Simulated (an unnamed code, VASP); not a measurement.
# CrTeSe: VASP beside the unnamed code

```
Cr Se Te
1.0
     3.21748    0.00000    0.00000
    -1.60874    2.78642    0.00000
     0.00000    0.00000   30.75283
Cr Se Te
1 1 1
Direct
  0.33333 0.66667 0.29563
  0.66667 0.33333 0.34517
  0.66667 0.33333 0.23717
```

Change from the starting cell: hydrostatic strain -4.0%.

Alike in both runs: task single point; functional r2SCAN; k mesh 12 × 12 × 1; no spin polarisation.

|  | VASP | unnamed code |
| --- | --- | --- |
| version | VASP 6.6.1 | unnamed code |
| potentials or method | VASP PAW PBE potentials, release 64 (Cr_pv, Se, Te) | plane waves, PAW |
| plane-wave cutoff (eV) | 520 | 500 |
| occupations | gaussian, width 0.01 eV | fixed |
| valence electrons in the cell | 24 | 46 |

VASP gave:

```
gap on the k mesh at the Fermi level (eV) : 0.88
rms of the force components (eV/Å)        : 0.005
```

Problem. Which values does the unnamed code return?

Solution. gap on the k mesh at the Fermi level (eV): 0.89; rms of the force components (eV/Å): 0.000.

VASP's potentials were made for PBE, not for r2SCAN. Atom by atom the forces differ by 0.005 eV/Å (rms over components). VASP's potentials hold 24 valence electrons a cell and the unnamed code's 46, so a difference there can come from the potentials and not from the codes.

Spin-orbit coupling is off throughout.

Time and hardware:

- unnamed code: 21 s of wall time on 4 threads of an Arm Neoverse N1, started by `dft run input.yaml --threads 4 --pin off --max-ram 5529MiB --backend cpu --events-out ev --progress --plain --runs-dir out`.

Each time is that of a single run on a host shared with other jobs, which can slow it. A time includes anything else that the run computed. The unnamed code was a development build.
